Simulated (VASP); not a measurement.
# LiTmH4 (P4/mmm) in VASP: further runs

LiTmH4 is run at these levels: PBE; tasks: single point.

Everything below comes from runs of VASP 6.6.1. Logs are shortened: lines on timing, memory, paths and dates and some standing lists are left out, and cuts for length are marked.

### 1 The cell of the first run

It takes space group P4/mmm (No. 123, tetragonal). The conventional cell has a = 4.255 Å, b = 4.255 Å, c = 3.525 Å, α = 90.00°, β = 90.00°, γ = 90.00°. Li (site symmetry 4/mmm) has 8 H at 1.97 Å within 2.6 Å. Tm (site symmetry 4/mmm) has 4 H at 2.13 Å within 2.8 Å. Within 1.7 Å of H (site symmetry m2m) lie 2 H at 1.24 Å.

### 2 Single point, PBE

Contents of INCAR:

```
ALGO = Normal
EDIFF = 1E-6
ENCUT = 750
GGA = PE
GGA_COMPAT = F
ISIF = 2
ISMEAR = 0
LASPH = T
LCHARG = F
LMAXMIX = 6
LREAL = F
LWAVE = F
NBANDS = 24
NELM = 200
PREC = Accurate
SIGMA = 0.15
```

Contents of KPOINTS:

```
k-points
0
Gamma
  3 3 3
```

Contents of POSCAR:

```
LiTmH4
1.0
    4.2549425667      0.0000000000      0.0000000000
    0.0000000000      4.2549425667      0.0000000000
    0.0000000000      0.0000000000      3.5250902204
Li Tm H
1 1 4
Direct
    0.5000000000      0.5000000000      0.5000000000
    0.0000000000      0.0000000000      0.0000000000
    0.6460740604      0.6460740604      0.0000000000
    0.3539259396      0.3539259396      0.0000000000
    0.3539259396      0.6460740604      0.0000000000
    0.6460740604      0.3539259396      0.0000000000
```

Potentials or basis: VASP PAW PBE potentials, release 64 (Li_sv, Tm, H).

Command:

```console
$ cat potpaw_PBE.64/Li_sv/POTCAR potpaw_PBE.64/Tm/POTCAR potpaw_PBE.64/H/POTCAR > POTCAR
$ mpirun -np 1 vasp_std > vasp.out
```

OUTCAR:

```text
EDIFF = 1E-6
   ENCUT = 750
   GGA = PE
   ISIF = 2
   ISMEAR = 0
   LASPH = T
   LREAL = F
   NELM = 200
   PREC = Accurate

 ion  position               nearest neighbor table
   1  0.500  0.500  0.500-
   2  0.000  0.000  0.000-   3 2.13   4 2.13   5 2.13   6 2.13
   3  0.646  0.646  0.000-   2 2.13
   4  0.354  0.354  0.000-   2 2.13
   5  0.354  0.646  0.000-   2 2.13
   6  0.646  0.354  0.000-   2 2.13

  LATTYP: Found a simple tetragonal cell.
 ALAT       =     4.2549425667
 C/A-ratio  =     0.8284695187

  Lattice vectors:

 A1 = (   4.2549425667,   0.0000000000,   0.0000000000)
 A2 = (   0.0000000000,   4.2549425667,   0.0000000000)
 A3 = (   0.0000000000,   0.0000000000,   3.5250902204)

Analysis of symmetry for initial positions (statically):
=====================================================================
 Subroutine PRICEL returns:
 Original cell was already a primitive cell.

 Routine SETGRP: Setting up the symmetry group for a
 simple tetragonal supercell.

 Subroutine GETGRP returns: Found 16 space group operations
 (whereof 16 operations were pure point group operations)
 out of a pool of 16 trial point group operations.

The static configuration has the point symmetry D_4h.

Analysis of symmetry for dynamics (positions and initial velocities):
=====================================================================
 Subroutine PRICEL returns:
 Original cell was already a primitive cell.

 Routine SETGRP: Setting up the symmetry group for a
 simple tetragonal supercell.

 Subroutine GETGRP returns: Found 16 space group operations
 (whereof 16 operations were pure point group operations)
 out of a pool of 16 trial point group operations.

The dynamic configuration has the point symmetry D_4h.

 Subroutine INISYM returns: Found 16 space group operations
 (whereof 16 operations are pure point group operations),
 and found     1 'primitive' translations

----------------------------------------------------------------------------------------

                                     Primitive cell

  volume of cell :      63.8201

  direct lattice vectors                    reciprocal lattice vectors
     4.254942567  0.000000000  0.000000000     0.235020799  0.000000000  0.000000000
     0.000000000  4.254942567  0.000000000     0.000000000  0.235020799  0.000000000
     0.000000000  0.000000000  3.525090220     0.000000000  0.000000000  0.283680683

  length of vectors
     4.254942567  4.254942567  3.525090220     0.235020799  0.235020799  0.283680683

  position of ions in fractional coordinates (direct lattice)
     0.500000000  0.500000000  0.500000000
     0.000000000  0.000000000  0.000000000
     0.646074060  0.646074060  0.000000000
     0.353925940  0.353925940  0.000000000
     0.353925940  0.646074060  0.000000000
     0.646074060  0.353925940  0.000000000

  ion indices of the primitive-cell ions
   primitive index   ion index
                 1           1
                 2           2
                 3           3
                 4           4
                 5           5
                 6           6

----------------------------------------------------------------------------------------

 KPOINTS: k-points

Automatic generation of k-mesh.
 Grid dimensions read from file:
 generate k-points for:    3    3    3

 Generating k-lattice:

  Cartesian coordinates                     Fractional coordinates (reciprocal lattice)
     0.078340266  0.000000000  0.000000000     0.333333333  0.000000000  0.000000000
     0.000000000  0.078340266  0.000000000     0.000000000  0.333333333  0.000000000
     0.000000000  0.000000000  0.094560228     0.000000000  0.000000000  0.333333333

  Length of vectors
     0.078340266  0.078340266  0.094560228

  Shift w.r.t. Gamma in fractional coordinates (k-lattice)
     0.000000000  0.000000000  0.000000000

 Subroutine IBZKPT returns following result:
 ===========================================

 Found      6 irreducible k-points:

 Following reciprocal coordinates:
            Coordinates               Weight
  0.000000  0.000000  0.000000      1.000000
  0.333333  0.000000  0.000000      4.000000
  0.333333  0.333333  0.000000      4.000000
  0.000000  0.000000  0.333333      2.000000
  0.333333  0.000000  0.333333      8.000000
  0.333333  0.333333  0.333333      8.000000
   k-points           NKPTS =      6   k-points in BZ     NKDIM =      6   number of bands    NBANDS=     24
   number of dos      NEDOS =    301   number of ions     NIONS =      6
   total plane-waves  NPLWV =  51200
   dimension x,y,z NGX =    40 NGY =   40 NGZ =   32
   dimension x,y,z NGXF=    80 NGYF=   80 NGZF=   64
   ions per type =               1   1   4
   NGX,Y,Z   is equivalent  to a cutoff of  15.63, 15.63, 15.09 a.u.
   NGXF,Y,Z  is equivalent  to a cutoff of  31.26, 31.26, 30.18 a.u.
 SYSTEM =  unknown system
   PREC   = accura    normal or accurate (medium, high low for compatibility)
   ISTART =      0    job   : 0-new  1-cont  2-samecut
   ICHARG =      2    charge: 1-file 2-atom 10-const
   ISPIN  =      1    spin polarized calculation?
   LNONCOLLINEAR =      F non collinear calculations
   LSORBIT =      F    spin-orbit coupling
   LASPH  =      T    aspherical Exc in radial PAW
   ENCUT  =  750.0 eV  55.12 Ry    7.42 a.u.   9.50  9.50  7.87*2*pi/ulx,y,z
   NELM   =    200;   NELMIN=  2; NELMDL= -5     # of ELM steps
   EDIFF  = 0.1E-05   stopping-criterion for ELM
   LREAL  =      F    real-space projection
   EDIFFG = 0.1E-04   stopping-criterion for IOM
   NSW    =      0    number of steps for IOM
   IBRION =     -1    ionic relax: 0-MD 1-quasi-New 2-CG
   NFREE  =      0    steps in history (QN), initial steepest desc. (CG)
   ISIF   =      2    stress and relaxation
   ISYM   =      2    0-nonsym 1-usesym 2-fastsym
   POTIM  = 0.5000    time-step for ionic-motion
   TEBEG  =    0.0;   TEEND  =   0.0 temperature during run
   PSTRESS=    0.0 pullay stress
   NELECT =      30.0000    total number of electrons
   NUPDOWN=      -1.0000    fix difference up-down
   EMIN   =  10.00;   EMAX   =-10.00  energy-range for DOS
   EFERMI =   0.00;   METHOD = LEGACY
   ISMEAR =     0;   SIGMA  =   0.15  broadening in eV -4-tet -1-fermi 0-gaus
   EFERMI_NEDOS =   21; number of points for ismear=-14 and -15
   IALGO  =     38    algorithm
   IMIX   =      4    mixing-type and parameters
     AMIX     =   0.40;   BMIX     =  1.00
     AMIX_MAG =   1.60;   BMIX_MAG =  1.00
  volume/ion in A,a.u.               =      10.64        71.78
  Fermi-wavevector in a.u.,A,eV,Ry     =   1.272905  2.405442 22.045349  1.620287
  Thomas-Fermi vector in A             =   2.405758
   LORBIT       =      0    0 simple, 1 ext, 2 COOP (PROOUT), +10 PAW based schemes
   GGA     = PE    functional components
   LHFCALC =     F    Hartree Fock is set to
   AEXX    =    0.0000 exact exchange contribution
   IVDW    =     0    specifies the selected vdW correction
   LEPSILON=     F    determine dielectric tensor
   LRPA    =     F    only Hartree local field effects (RPA)
 non-spin polarized calculation
 Gauss-broadening in eV      SIGMA  =   0.15
  energy-cutoff  :      750.00
  volume of cell :       63.82
 maximum number of plane-waves:      2995
 NGX is ok and might be reduce to    40
   NGX = 19   NGY = 19   NGZ = 15

 number of electron      30.0000006 magnetization

 Free energy of the ion-electron system (eV)
  ---------------------------------------------------
  ext. energy  EPLUGINS =         0.00000000
  ---------------------------------------------------
  free energy    TOTEN  =       -17.56604134 eV

  energy without entropy =      -17.37765228  energy(sigma->0) =      -17.47184681

 E-fermi :   1.4200     XC(G=0):  -9.0900

 val. band max:        1.3976196602   @ k =   0.3333   0.3333   0.0000
 cond. band min:       1.4210005027   @ k =   0.3333   0.0000   0.0000
 fundamental gap:      0.0233808425
 Fermi energy:         1.4199679793

 k-point     1 :       0.0000    0.0000    0.0000
  band No.  band energies     occupation
      1     -48.3158      2.00000
      2     -44.9136      2.00000
      3     -21.7148      2.00000
      4     -21.7148      2.00000
      5     -21.5459      2.00000
      6      -8.6536      2.00000
      7      -0.8081      2.00000
      8      -0.8081      2.00000
      9       0.3301      2.00000
     10       1.2228      1.93700
     11       1.2228      1.93700
     12       1.2574      1.87474
     13       1.2649      1.85629
     14       1.2862      1.79273
     15       1.4274      0.94431
     16       1.4274      0.94431
     17       2.0937      0.00000
     18       2.7999      0.00000
     19       5.3113      0.00000
     20       6.4746      0.00000
     21       6.9413      0.00000
     22       6.9413      0.00000
     23       9.9242      0.00000
     24       9.9242      0.00000

 k-point     2 :       0.3333    0.0000    0.0000
  band No.  band energies     occupation
      1     -48.3150      2.00000
      2     -44.9136      2.00000
      3     -21.7674      2.00000
      4     -21.7071      2.00000
      5     -21.5435      2.00000
      6      -8.0601      2.00000
      7      -3.0654      2.00000
      8      -1.5899      2.00000
      9       1.1810      1.97576
     10       1.1911      1.96902
     11       1.2039      1.95838
     12       1.2413      1.90797
     13       1.2527      1.88518
     14       1.2768      1.82292
     15       1.2961      1.75704
     16       1.4210      0.99223
     17       3.8271      0.00000
     18       5.0400      0.00000
     19       5.2096      0.00000
     20       5.6572      0.00000
     21       7.0819      0.00000
     22       8.9391      0.00000
     23       9.5794      0.00000
     24      10.5131      0.00000

 k-point     3 :       0.3333    0.3333    0.0000
  band No.  band energies     occupation
      1     -48.3143      2.00000
      2     -44.9135      2.00000
      3     -21.7570      2.00000
      4     -21.7538      2.00000
      5     -21.5411      2.00000
      6      -7.9834      2.00000
      7      -2.7677      2.00000
      8      -1.8182      2.00000
      9       1.0738      1.99890
     10       1.1803      1.97617
     11       1.2177      1.94343
     12       1.2204      1.94014
     13       1.2428      1.90521
     14       1.2901      1.77910
     15       1.3000      1.74197
     16       1.3976      1.16688
     17       3.9346      0.00000
     18       5.6214      0.00000
     19       5.7144      0.00000
     20       5.8027      0.00000
     21       6.2752      0.00000
     22       7.8528      0.00000
     23       8.5956      0.00000
     24       9.4530      0.00000

 k-point     4 :       0.0000    0.0000    0.3333
  band No.  band energies     occupation
      1     -48.3058      2.00000
      2     -44.9119      2.00000
      3     -21.7892      2.00000
      4     -21.6897      2.00000
      5     -21.6897      2.00000
      6      -8.5204      2.00000
      7      -0.3391      2.00000
      8      -0.3391      2.00000
      9       0.7811      2.00000
     10       1.2125      1.94957
     11       1.2352      1.91846
     12       1.2430      1.90477
     13       1.2781      1.81892
     14       1.2781      1.81892
     15       1.5127      0.38174
     16       1.5127      0.38174
     17       2.9077      0.00000
     18       3.1066      0.00000
     19       4.0759      0.00000
     20       4.0759      0.00000
     21       5.5940      0.00000
     22       6.9737      0.00000
     23       9.2353      0.00000
     24      10.3611      0.00000

 k-point     5 :       0.3333    0.0000    0.3333
  band No.  band energies     occupation
      1     -48.3051      2.00000
      2     -44.9118      2.00000
      3     -21.7853      2.00000
      4     -21.7400      2.00000
      5     -21.6824      2.00000
      6      -8.0006      2.00000
      7      -2.2537      2.00000
      8      -1.1294      2.00000
      9       1.0709      1.99900
     10       1.2054      1.95689
     11       1.2062      1.95617
     12       1.2186      1.94240
     13       1.2299      1.92689
     14       1.2622      1.86304
     15       1.2812      1.80915
     16       1.3822      1.27844
     17       2.8808      0.00000
     18       4.3049      0.00000
     19       4.8172      0.00000
     20       5.9845      0.00000
     21       7.5971      0.00000
     22       7.9993      0.00000
     23       8.5371      0.00000
     24       9.2517      0.00000

 k-point     6 :       0.3333    0.3333    0.3333
  band No.  band energies     occupation
      1     -48.3044      2.00000
      2     -44.9118      2.00000
      3     -21.7814      2.00000
      4     -21.7298      2.00000
      5     -21.7265      2.00000
      6      -7.9709      2.00000
      7      -2.0183      2.00000
      8      -1.1488      2.00000
      9       1.1374      1.99227
     10       1.1965      1.96486
     11       1.2024      1.95977
     12       1.2073      1.95500
     13       1.2377      1.91435
     14       1.2378      1.91414
     15       1.2973      1.75246
     16       1.7796      0.00070
     17       2.6362      0.00000
     18       3.4770      0.00000
     19       4.6883      0.00000
     20       6.2747      0.00000
     21       6.3422      0.00000
     22       8.0060      0.00000
     23       9.0837      0.00000
     24      10.0875      0.00000

------------------------ aborting loop because EDIFF is reached ----------------------------------------

  FORCE on cell =-STRESS in cart. coord.  units (eV):
  Direction    XX          YY          ZZ          XY          YZ          ZX
  --------------------------------------------------------------------------------------
  -------------------------------------------------------------------------------------
  Total        2.0139552      2.0139552      0.0442248      0.0000000      0.0000000      0.0000000
  in kB       50.5594979     50.5594979      1.1102438      0.0000000      0.0000000      0.0000000
  external PRESSURE =      34.0764132 kB  Pullay stress =       0.0000000 kB

 VOLUME and BASIS-vectors are now :
 -----------------------------------------------------------------------------
  energy-cutoff  :      750.00
  volume of cell :       63.82
      direct lattice vectors                 reciprocal lattice vectors
     4.254942567  0.000000000  0.000000000     0.235020799  0.000000000  0.000000000
     0.000000000  4.254942567  0.000000000     0.000000000  0.235020799  0.000000000
     0.000000000  0.000000000  3.525090220     0.000000000  0.000000000  0.283680683

 POSITION                                       TOTAL-FORCE (eV/Angst)
 -----------------------------------------------------------------------------------
      2.12747      2.12747      1.76255         0.000000      0.000000      0.000000
      0.00000      0.00000      0.00000         0.000000      0.000000      0.000000
      2.74901      2.74901      0.00000         0.046026      0.046026      0.000000
      1.50593      1.50593      0.00000        -0.046026     -0.046026     -0.000000
      1.50593      2.74901      0.00000        -0.046026      0.046026      0.000000
      2.74901      1.50593      0.00000         0.046026     -0.046026     -0.000000
 -----------------------------------------------------------------------------------
    total drift:                               -0.000000      0.000000      0.000000

  FREE ENERGIE OF THE ION-ELECTRON SYSTEM (eV)
  ---------------------------------------------------
  free  energy   TOTEN  =       -17.5660413367 eV

  energy  without entropy=      -17.3776522782  energy(sigma->0) =      -17.47184681
```

It took 32 s on 1 thread of Intel Xeon Platinum 8488C (Sapphire Rapids), shared host; peak memory 0.23 GiB.

Results:

| Quantity | Value |
| --- | --- |
| Free energy | -17.5660 eV |
| Pressure | 3.4 GPa |
| Largest force | 0.065 eV/Å |
| Band gap on the k mesh | zero (band 15 reaches 1.51 eV, above the bottom of band 16 at 1.38 eV) |

Forces in eV/Å, atoms in the order of the input:
```
Li   0.000  0.000  0.000
Tm   0.000  0.000  0.000
H    0.046  0.046  0.000
H   -0.046 -0.046  0.000
H   -0.046  0.046  0.000
H    0.046 -0.046  0.000
```

Caveat: the k points lie up to 0.59 Å⁻¹ apart; spin-orbit coupling is left out, which moves the levels of the heavy elements; without U or exact exchange the f levels are misplaced, which can close gaps and shift moments and volumes.

### 3 Single point, PBE

This run uses another cell than the first one, of 12.80 Å³/atom, 1.204 times its volume.

Contents of INCAR:

```
SYSTEM = LiTmH4
  PREC = Accurate
  ENCUT = 750
  EDIFF = 1E-6
  ISMEAR = 0
  SIGMA = 0.15
  LREAL = .FALSE.
  LASPH = .TRUE.
  NELM = 200
  ALGO = Normal
  ISIF = 2
  LWAVE = .FALSE.
  LCHARG = .FALSE.
  GGA = PE
  NBANDS = 24
  GGA_COMPAT = .FALSE.
  LMAXMIX = 6
```

Contents of KPOINTS:

```
regular mesh
0
G
  3 3 3
  0 0 0
```

Contents of POSCAR:

```
LiTmH4
1.0
    3.8618681058      0.0000000000      0.0000000000
    0.0000000000      3.8618681058      0.0000000000
    0.0000000000      0.0000000000      5.1504803563
Li Tm H
1 1 4
Direct
    0.5000000000      0.5000000000      0.0000000000
    0.0000000000      0.0000000000      0.0000000000
    0.0000000000      0.5000000000      0.7918530108
    0.5000000000      0.0000000000      0.7918530108
    0.0000000000      0.5000000000      0.2081469892
    0.5000000000      0.0000000000      0.2081469892
```

Potentials or basis: VASP PAW PBE potentials, release 64 (Li_sv, Tm, H).

Command:

```console
$ cat potpaw_PBE.64/Li_sv/POTCAR potpaw_PBE.64/Tm/POTCAR potpaw_PBE.64/H/POTCAR > POTCAR
$ mpirun -np 1 vasp_std > vasp.out
```

Wall time 72 s (1 thread of Intel Xeon Platinum 8488C (Sapphire Rapids), shared host); peak memory 0.26 GiB.

Results (log left out):

| Item | Value |
| --- | --- |
| Free energy | -19.3324 eV |
| Pressure | 1.0 GPa |
| Largest force | 0.130 eV/Å |
| Band gap on the k mesh | zero (band 15 reaches -0.78 eV, above the bottom of band 16 at -0.90 eV) |

Forces in eV/Å, atoms in the order of the input:
```
Li   0.000  0.000  0.000
Tm   0.000  0.000  0.000
H    0.000  0.000  0.130
H    0.000  0.000  0.130
H    0.000  0.000 -0.130
H    0.000  0.000 -0.130
```

Stress tensor (GPa, compression positive):
```
 1.78  0.00  0.00
 0.00  1.78  0.00
 0.00  0.00 -0.49
```

Levels at points of the mesh, in eV from the Fermi level:
```
           k point  band 13  band 14  band 15  band 16  band 17  band 18
(0.00, 0.00, 0.00)    -0.18    -0.17     0.01     1.88     2.18     4.78
```

Caveat: the k points lie up to 0.54 Å⁻¹ apart; spin-orbit coupling is left out, which moves the levels of the heavy elements; without U or exact exchange the f levels are misplaced, which can close gaps and shift moments and volumes. Spin polarisation is off, so any magnetic state and its effect on volume and gap are missing.
